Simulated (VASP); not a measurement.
# PbSe (R-3m) in VASP: further runs

Runs on PbSe. Level: r2SCAN. Tasks: single point.

All numbers are computed with VASP 6.6.1; they aren't measurements. Logs are shortened: lines on timing, memory, paths and dates and some standing lists are left out, and cuts for length are marked.

## (1) The cell of the first run

The structure is trigonal, space group R-3m (No. 166). The conventional cell has a = 4.324 Å, b = 4.324 Å, c = 10.808 Å, α = 90.00°, β = 90.00°, γ = 120.00°. Pb (site symmetry -3m) has 6 Se at 3.08 Å within 4.1 Å. Se (site symmetry -3m) has 6 Pb at 3.08 Å within 4.1 Å.

## (2) Single point, r2SCAN (epitaxial 111 strain -1.0%)

File POSCAR:

```
PbSe
1.0
    0.0413749616      3.0991901589      3.0991901589
    3.0991901589      0.0413749616      3.0991901589
    3.0991901589      3.0991901589      0.0413749616
Pb Se
1 1
Direct
    0.0000000000      0.0000000000      0.0000000000
    0.5000000000      0.5000000000      0.5000000000
```

File INCAR.step1:

```
SYSTEM = PbSe
  ALGO = Normal
  EDIFF = 1E-4
  ENCUT = 520
  GGA = PE
  ISMEAR = 0
  LASPH = .True.
  LCHARG = .False.
  LREAL = .False.
  LWAVE = .True.
  NBANDS = 17
  NELM = 60
  PREC = Accurate
  SIGMA = 0.01
```

File INCAR.step2:

```
SYSTEM = PbSe
  ALGO = Normal
  EDIFF = 1E-7
  ENCUT = 520
  ISIF = 2
  ISMEAR = 0
  ISTART = 1
  LASPH = .True.
  LCHARG = .False.
  LMIXTAU = .True.
  LREAL = .False.
  LWAVE = .False.
  METAGGA = R2SCAN
  NBANDS = 17
  NELM = 60
  PREC = Accurate
  SIGMA = 0.01
```

File KPOINTS:

```
k-points
0
Gamma
  8 8 8
  0 0 0
```

Potentials or basis: VASP PAW PBE potentials, release 64 (Pb_d, Se).

Run with:

```console
cat potpaw_PBE.64/Pb_d/POTCAR potpaw_PBE.64/Se/POTCAR > POTCAR
cp INCAR.step1 INCAR
mpirun -np 1 vasp_std > vasp.out
cp INCAR.step2 INCAR
mpirun -np 1 vasp_std > vasp.out
```

OUTCAR:

```text
SYSTEM = PbSe
   EDIFF = 1E-7
   ENCUT = 520
   ISIF = 2
   ISMEAR = 0
   ISTART = 1
   LASPH = .True.
   LREAL = .False.
   METAGGA = R2SCAN
   NELM = 60
   PREC = Accurate

 ion  position               nearest neighbor table
   1  0.000  0.000  0.000-   2 3.08   2 3.08   2 3.08   2 3.08   2 3.08   2 3.08
   2  0.500  0.500  0.500-   1 3.08   1 3.08   1 3.08   1 3.08   1 3.08   1 3.08

  LATTYP: Found a trigonal (rhomboedric) cell.
 ALAT       =     4.3831120416
 COS(alpha) =     0.5133045065

  Lattice vectors:

 A1 = (   0.0413749616,   3.0991901589,   3.0991901589)
 A2 = (   3.0991901589,   0.0413749616,   3.0991901589)
 A3 = (   3.0991901589,   3.0991901589,   0.0413749616)

Analysis of symmetry for initial positions (statically):
=====================================================================
 Subroutine PRICEL returns:
 Original cell was already a primitive cell.

 Routine SETGRP: Setting up the symmetry group for a
 trigonal (rhombohedral) supercell.

 Subroutine GETGRP returns: Found 12 space group operations
 (whereof 12 operations were pure point group operations)
 out of a pool of 12 trial point group operations.

The static configuration has the point symmetry D_3d.

Analysis of symmetry for dynamics (positions and initial velocities):
=====================================================================
 Subroutine PRICEL returns:
 Original cell was already a primitive cell.

 Routine SETGRP: Setting up the symmetry group for a
 trigonal (rhombohedral) supercell.

 Subroutine GETGRP returns: Found 12 space group operations
 (whereof 12 operations were pure point group operations)
 out of a pool of 12 trial point group operations.

The dynamic configuration has the point symmetry D_3d.

 Subroutine INISYM returns: Found 12 space group operations
 (whereof 12 operations are pure point group operations),
 and found     1 'primitive' translations

----------------------------------------------------------------------------------------

                                     Primitive cell

  volume of cell :      58.3432

  direct lattice vectors                    reciprocal lattice vectors
     0.041374962  3.099190159  3.099190159    -0.164599689  0.162431192  0.162431192
     3.099190159  0.041374962  3.099190159     0.162431192 -0.164599689  0.162431192
     3.099190159  3.099190159  0.041374962     0.162431192  0.162431192 -0.164599689

  length of vectors
     4.383112042  4.383112042  4.383112042     0.282596607  0.282596607  0.282596607

  position of ions in fractional coordinates (direct lattice)
     0.000000000  0.000000000  0.000000000
     0.500000000  0.500000000  0.500000000

  ion indices of the primitive-cell ions
   primitive index   ion index
                 1           1
                 2           2

----------------------------------------------------------------------------------------

 KPOINTS: k-points

Automatic generation of k-mesh.
 Grid dimensions read from file:
 generate k-points for:    8    8    8

 Generating k-lattice:

  Cartesian coordinates                     Fractional coordinates (reciprocal lattice)
    -0.020574961  0.020303899  0.020303899     0.125000000  0.000000000  0.000000000
     0.020303899 -0.020574961  0.020303899     0.000000000  0.125000000  0.000000000
     0.020303899  0.020303899 -0.020574961     0.000000000  0.000000000  0.125000000

  Length of vectors
     0.035324576  0.035324576  0.035324576

  Shift w.r.t. Gamma in fractional coordinates (k-lattice)
     0.000000000  0.000000000  0.000000000

 Subroutine IBZKPT returns following result:
 ===========================================

 Found     65 irreducible k-points:

 Following reciprocal coordinates:
            Coordinates               Weight
  0.000000  0.000000  0.000000      1.000000
  0.125000  0.000000  0.000000      6.000000
  0.250000  0.000000  0.000000      6.000000
  0.375000  0.000000 -0.000000      6.000000
  0.500000  0.000000  0.000000      3.000000
  0.125000  0.125000  0.000000      6.000000
[... 16 lines left out ...]
  0.250000  0.125000  0.125000      6.000000
  0.375000  0.125000  0.125000      6.000000
 [... further k-points ...]
   k-points           NKPTS =     65   k-points in BZ     NKDIM =     65   number of bands    NBANDS=     17
   number of dos      NEDOS =    301   number of ions     NIONS =      2
   total plane-waves  NPLWV =  46656
   dimension x,y,z NGX =    36 NGY =   36 NGZ =   36
   dimension x,y,z NGXF=    72 NGYF=   72 NGZF=   72
   ions per type =               1   1
   NGX,Y,Z   is equivalent  to a cutoff of  13.65, 13.65, 13.65 a.u.
   NGXF,Y,Z  is equivalent  to a cutoff of  27.31, 27.31, 27.31 a.u.
 SYSTEM =  PbSe
   PREC   = accura    normal or accurate (medium, high low for compatibility)
   ISTART =      1    job   : 0-new  1-cont  2-samecut
   ICHARG =      0    charge: 1-file 2-atom 10-const
   ISPIN  =      1    spin polarized calculation?
   LNONCOLLINEAR =      F non collinear calculations
   LSORBIT =      F    spin-orbit coupling
   LASPH  =      T    aspherical Exc in radial PAW
   ENCUT  =  520.0 eV  38.22 Ry    6.18 a.u.   8.15  8.15  8.15*2*pi/ulx,y,z
   NELM   =     60;   NELMIN=  2; NELMDL=  0     # of ELM steps
   EDIFF  = 0.1E-06   stopping-criterion for ELM
   LREAL  =      F    real-space projection
   EDIFFG = 0.1E-05   stopping-criterion for IOM
   NSW    =      0    number of steps for IOM
   IBRION =     -1    ionic relax: 0-MD 1-quasi-New 2-CG
   NFREE  =      0    steps in history (QN), initial steepest desc. (CG)
   ISIF   =      2    stress and relaxation
   ISYM   =      2    0-nonsym 1-usesym 2-fastsym
   POTIM  = 0.5000    time-step for ionic-motion
   TEBEG  =    0.0;   TEEND  =   0.0 temperature during run
   PSTRESS=    0.0 pullay stress
   NELECT =      20.0000    total number of electrons
   NUPDOWN=      -1.0000    fix difference up-down
   EMIN   =  10.00;   EMAX   =-10.00  energy-range for DOS
   EFERMI =   0.00;   METHOD = LEGACY
   ISMEAR =     0;   SIGMA  =   0.01  broadening in eV -4-tet -1-fermi 0-gaus
   EFERMI_NEDOS =   21; number of points for ismear=-14 and -15
   IALGO  =     38    algorithm
   IMIX   =      4    mixing-type and parameters
     AMIX     =   0.40;   BMIX     =  1.00
     AMIX_MAG =   1.60;   BMIX_MAG =  1.00
  volume/ion in A,a.u.               =      29.17       196.86
  Fermi-wavevector in a.u.,A,eV,Ry     =   1.145745  2.165145 17.860813  1.312733
  Thomas-Fermi vector in A             =   2.282433
   LORBIT       =      0    0 simple, 1 ext, 2 COOP (PROOUT), +10 PAW based schemes
   METAGGA = R2SCAN    functional components
   LHFCALC =     F    Hartree Fock is set to
   AEXX    =    0.0000 exact exchange contribution
   IVDW    =     0    specifies the selected vdW correction
   LEPSILON=     F    determine dielectric tensor
   LRPA    =     F    only Hartree local field effects (RPA)
 non-spin polarized calculation
 Gauss-broadening in eV      SIGMA  =   0.01
  energy-cutoff  :      520.00
  volume of cell :       58.34
 maximum number of plane-waves:      1590
 NGX is ok and might be reduce to    36

 number of electron      20.0000001 magnetization

 Free energy of the ion-electron system (eV)
  ---------------------------------------------------
  ext. energy  EPLUGINS =         0.00000000
  ---------------------------------------------------
  free energy    TOTEN  =       -71.93639929 eV

  energy without entropy =      -71.93639929  energy(sigma->0) =      -71.93639929

 E-fermi :   4.9106     XC(G=0):  -9.9827

 val. band max:        4.7761490806   @ k =   0.5000   0.5000   0.5000
 cond. band min:       5.2846156016   @ k =   0.5000   0.0000   0.0000
 fundamental gap:      0.5084665210
 Fermi energy:         4.9105859501

 k-point     1 :       0.0000    0.0000    0.0000
  band No.  band energies     occupation
      1     -12.7410      2.00000
      2     -12.7410      2.00000
      3     -12.7367      2.00000
      4     -12.7319      2.00000
      5     -12.7319      2.00000
      6      -9.2953      2.00000
[... 9 lines left out ...]
     16      11.7873      0.00000
     17      13.3884      0.00000

 k-point     2 :       0.1250    0.0000    0.0000
  band No.  band energies     occupation
      1     -12.7424      2.00000
      2     -12.7364      2.00000
      3     -12.7357      2.00000
      4     -12.7352      2.00000
      5     -12.7305      2.00000
      6      -9.1754      2.00000
[... 9 lines left out ...]
     16      12.1442      0.00000
     17      14.5077      0.00000

 k-point     3 :       0.2500    0.0000    0.0000
  band No.  band energies     occupation
      1     -12.7495      2.00000
      2     -12.7439      2.00000
      3     -12.7363      2.00000
      4     -12.7246      2.00000
      5     -12.7203      2.00000
      6      -8.8476      2.00000
[... 9 lines left out ...]
     16      13.0537      0.00000
     17      16.4523      0.00000

 k-point     4 :       0.3750    0.0000   -0.0000
  band No.  band energies     occupation
      1     -12.7582      2.00000
      2     -12.7523      2.00000
      3     -12.7360      2.00000
      4     -12.7129      2.00000
      5     -12.7095      2.00000
      6      -8.4373      2.00000
[... 9 lines left out ...]
     16      14.4121      0.00000
     17      16.6970      0.00000
[... 343 lines left out ...]
      1     -12.7427      2.00000
      2     -12.7427      2.00000
      3     -12.7359      2.00000
      4     -12.7296      2.00000
      5     -12.7296      2.00000
      6      -9.1791      2.00000
[... 9 lines left out ...]
     16      12.1188      0.00000
     17      14.4602      0.00000

 k-point    23 :       0.2500    0.1250    0.1250
  band No.  band energies     occupation
      1     -12.7458      2.00000
      2     -12.7438      2.00000
      3     -12.7357      2.00000
      4     -12.7316      2.00000
      5     -12.7220      2.00000
      6      -8.9894      2.00000
[... 9 lines left out ...]
     16      13.1595      0.00000
     17      14.3781      0.00000

 k-point    24 :       0.3750    0.1250    0.1250
  band No.  band energies     occupation
      1     -12.7563      2.00000
      2     -12.7484      2.00000
      3     -12.7341      2.00000
      4     -12.7237      2.00000
      5     -12.7145      2.00000
      6      -8.6238      2.00000
[... 9 lines left out ...]
     16      14.5270      0.00000
     17      15.7391      0.00000

 [... further k-points ...]

------------------------ aborting loop because EDIFF is reached ----------------------------------------

  FORCE on cell =-STRESS in cart. coord.  units (eV):
  Direction    XX          YY          ZZ          XY          YZ          ZX
  --------------------------------------------------------------------------------------
  -------------------------------------------------------------------------------------
  Total        0.1945178      0.1945178      0.1945178     -0.0917358     -0.0917358     -0.0917358
  in kB        5.3417045      5.3417045      5.3417045     -2.5191824     -2.5191824     -2.5191824
  external PRESSURE =       5.3417045 kB  Pullay stress =       0.0000000 kB

 VOLUME and BASIS-vectors are now :
 -----------------------------------------------------------------------------
  energy-cutoff  :      520.00
  volume of cell :       58.34
      direct lattice vectors                 reciprocal lattice vectors
     0.041374962  3.099190159  3.099190159    -0.164599689  0.162431192  0.162431192
     3.099190159  0.041374962  3.099190159     0.162431192 -0.164599689  0.162431192
     3.099190159  3.099190159  0.041374962     0.162431192  0.162431192 -0.164599689

 POSITION                                       TOTAL-FORCE (eV/Angst)
 -----------------------------------------------------------------------------------
      0.00000      0.00000      0.00000         0.000000     -0.000000      0.000000
      3.11988      3.11988      3.11988        -0.000000      0.000000     -0.000000
 -----------------------------------------------------------------------------------
    total drift:                                0.000000      0.000000      0.000000

  FREE ENERGIE OF THE ION-ELECTRON SYSTEM (eV)
  ---------------------------------------------------
  free  energy   TOTEN  =       -71.9363992940 eV

  energy  without entropy=      -71.9363992940  energy(sigma->0) =      -71.93639929
```

Run time: 3.6 min. Hardware: 1 thread of Intel Xeon Platinum 8488C (Sapphire Rapids), shared host; peak memory 0.25 GiB.

Results:

- Free energy: -71.9364 eV
- Pressure: 0.5 GPa
- Band gap on the k mesh: 0.51 eV (least direct gap 0.63 eV)

Stress tensor (GPa, compression positive):
```
 0.53 -0.25 -0.25
-0.25  0.53 -0.25
-0.25 -0.25  0.53
```

Levels at points of the mesh, in eV from the valence-band top:
```csv
k point,band 7,band 8,band 9,band 10,band 11,band 12,band 13,band 14
"(0.00, 0.00, 0.00)",-6.46,-2.13,-1.96,-1.96,4.91,4.91,4.96,6.75
"(0.50, 0.00, 0.00)",-9.02,-1.66,-1.60,-0.12,0.51,1.82,1.88,9.00
"(0.50, 0.50, 0.00)",-7.60,-5.08,-3.42,-3.29,4.02,5.83,5.84,6.34
"(0.50, 0.50, 0.50)",-9.11,-1.56,-1.56,0.00,0.66,1.98,1.98,8.95
```

Caveat: the cell differs from its parent crystal (epitaxial 111 strain -1.0%); the PAW data sets were made with another functional, which shifts forces and pressure a little; spin-orbit coupling is left out, which moves the levels of the heavy elements.

## (3) Single point, r2SCAN (epitaxial 111 strain +1.0%)

File POSCAR:

```
PbSe
1.0
   -0.0423291588      3.0772600829      3.0772600829
    3.0772600829     -0.0423291588      3.0772600829
    3.0772600829      3.0772600829     -0.0423291588
Pb Se
1 1
Direct
    0.0000000000      0.0000000000      0.0000000000
    0.5000000000      0.5000000000      0.5000000000
```

File INCAR.step1:

```
PREC     = Accurate       # precision mode
ENCUT    = 520            # plane-wave cutoff, eV
ISMEAR   = 0              # smearing method
SIGMA    = 0.01           # smearing width, eV
LREAL    = False          # projectors in reciprocal space
LASPH    = True           # aspherical terms in the spheres
NELM     = 100            # most SCF steps
NBANDS   = 17             # bands
GGA      = PE             # functional
ALGO     = Normal         # electronic algorithm
EDIFF    = 1E-4           # SCF threshold, eV
LWAVE    = True           # write WAVECAR
LCHARG   = False          # write CHGCAR
```

File INCAR.step2:

```
PREC     = Accurate       # precision mode
ENCUT    = 520            # plane-wave cutoff, eV
EDIFF    = 1E-6           # SCF threshold, eV
ISMEAR   = 0              # smearing method
SIGMA    = 0.01           # smearing width, eV
LREAL    = False          # projectors in reciprocal space
LASPH    = True           # aspherical terms in the spheres
NELM     = 100            # most SCF steps
ALGO     = Normal         # electronic algorithm
ISIF     = 2              # what is computed and relaxed
LWAVE    = False          # write WAVECAR
LCHARG   = True           # write CHGCAR
METAGGA  = R2SCAN         # meta-GGA
LMIXTAU  = True         
LELF     = True           # ELF
LVHAR    = True         
NBANDS   = 17             # bands
ISTART   = 1
```

File KPOINTS:

```
regular mesh
0
Gamma
  8 8 8
```

Potentials or basis: VASP PAW PBE potentials, release 64 (Pb_d, Se).

Run with:

```console
cat potpaw_PBE.64/Pb_d/POTCAR potpaw_PBE.64/Se/POTCAR > POTCAR
cp INCAR.step1 INCAR
mpirun -np 1 vasp_std > vasp.out
cp INCAR.step2 INCAR
mpirun -np 1 vasp_std > vasp.out
```

Wall time 1.8 min (1 thread of Intel Xeon Platinum 8488C (Sapphire Rapids), shared host); peak memory 0.23 GiB.

The run converged. Its results:

```
Free energy            : -71.9369 eV
Pressure               : -0.5 GPa
Band gap on the k mesh : 0.57 eV (least direct gap 0.69 eV)
```

Stress tensor (GPa, compression positive):
```
-0.47  0.24  0.24
 0.24 -0.47  0.24
 0.24  0.24 -0.47
```

Levels at points of the mesh, in eV from the valence-band top:
| k point | band 6 | band 7 | band 8 | band 9 | band 10 | band 11 | band 12 | band 13 | band 14 | band 15 |
| --- | --- | --- | --- | --- | --- | --- | --- | --- | --- | --- |
| (0.00, 0.00, 0.00) | -13.83 | -6.42 | -1.90 | -1.90 | -1.75 | 4.92 | 4.97 | 4.97 | 6.95 | 6.95 |
| (0.50, 0.00, 0.00) | -12.82 | -8.88 | -1.47 | -1.41 | 0.00 | 0.70 | 2.00 | 2.08 | 9.02 | 10.41 |
| (0.50, 0.50, 0.00) | -12.47 | -7.49 | -4.84 | -3.22 | -3.09 | 4.18 | 5.81 | 5.86 | 6.33 | 11.74 |
| (0.50, 0.50, 0.50) | -12.79 | -8.79 | -1.51 | -1.51 | -0.12 | 0.57 | 1.89 | 1.89 | 9.07 | 10.69 |

Caveat: the cell differs from its parent crystal (epitaxial 111 strain +1.0%); the PAW data sets were made with another functional, which shifts forces and pressure a little; spin-orbit coupling is left out, which moves the levels of the heavy elements. A k mesh can miss the band edges.

## (4) Single point, r2SCAN (epitaxial 111 strain +2.0%)

File POSCAR:

```
PbSe
1.0
   -0.0844822184      3.0659940456      3.0659940456
    3.0659940456     -0.0844822184      3.0659940456
    3.0659940456      3.0659940456     -0.0844822184
Pb Se
1 1
Direct
    0.0000000000      0.0000000000      0.0000000000
    0.5000000000      0.5000000000      0.5000000000
```

File INCAR.step1:

```
SYSTEM = PbSe
  PREC = Accurate
  ENCUT = 520
  ISMEAR = 0
  SIGMA = 0.01
  LREAL = .False.
  LASPH = .True.
  NELM = 60
  NBANDS = 17
  GGA = PE
  ALGO = Normal
  EDIFF = 1E-4
  LWAVE = .True.
  LCHARG = .False.
```

File INCAR.step2:

```
SYSTEM = PbSe
  PREC = Accurate
  ENCUT = 520
  EDIFF = 1E-6
  ISMEAR = 0
  SIGMA = 0.01
  LREAL = .False.
  LASPH = .True.
  NELM = 60
  ALGO = Normal
  ISIF = 2
  LWAVE = .False.
  LCHARG = .False.
  METAGGA = R2SCAN
  LMIXTAU = .True.
  NBANDS = 17
  ISTART = 1
```

File KPOINTS:

```
regular mesh
0
Gamma
  8 8 8
  0 0 0
```

Run with:

```console
cat potpaw_PBE.64/Pb_d/POTCAR potpaw_PBE.64/Se/POTCAR > POTCAR
cp INCAR.step1 INCAR
mpirun -np 1 vasp_std > vasp.out
cp INCAR.step2 INCAR
mpirun -np 1 vasp_std > vasp.out
```

Wall time 1.8 min (1 thread of Intel Xeon Platinum 8488C (Sapphire Rapids), shared host); peak memory 0.23 GiB.

It converged, with:

| Property | Result |
| --- | --- |
| Free energy | -71.9292 eV |
| Pressure | -0.9 GPa |
| Band gap on the k mesh | 0.47 eV (least direct gap 0.70 eV) |

Stress tensor (GPa, compression positive):
```
-0.93  0.47  0.47
 0.47 -0.93  0.47
 0.47  0.47 -0.93
```

Levels at points of the mesh, in eV from the valence-band top:
```csv
k point,band 8,band 9,band 10,band 11,band 12,band 13
"(0.00, 0.00, 0.00)",-1.93,-1.93,-1.62,4.85,4.95,4.95
"(0.50, 0.00, 0.00)",-1.46,-1.35,0.00,0.71,2.00,2.17
"(0.50, 0.50, 0.00)",-4.78,-3.24,-2.98,4.20,5.67,5.82
"(0.50, 0.50, 0.50)",-1.54,-1.54,-0.23,0.47,1.79,1.79
```

Caveat: the cell differs from its parent crystal (epitaxial 111 strain +2.0%); the PAW data sets were made with another functional, which shifts forces and pressure a little; spin-orbit coupling is left out, which moves the levels of the heavy elements.

## (5) Overview

| cell | gap on the mesh (eV) | pressure (GPa) |
| --- | --- | --- |
| a = 4.383 Å, angles 59.1°, 2 atoms | 0.51 | 0.5 |
| a = 4.352 Å, angles 60.9°, 2 atoms | 0.57 | -0.5 |
| a = 4.337 Å, angles 61.8°, 2 atoms | 0.47 | -0.9 |

Alike in all rows: task single point; level r2SCAN; potentials or basis VASP PAW PBE potentials, release 64 (Pb_d, Se); no spin polarisation; k mesh 8 × 8 × 8; cutoff (eV) 520; smearing gaussian 0.01 eV.

Caveats: the PAW data sets were made with another functional, which shifts forces and pressure a little; spin-orbit coupling is left out, which moves the levels of the heavy elements.

Total energies depend on the potentials used, so only differences within one code and one set of settings carry meaning.
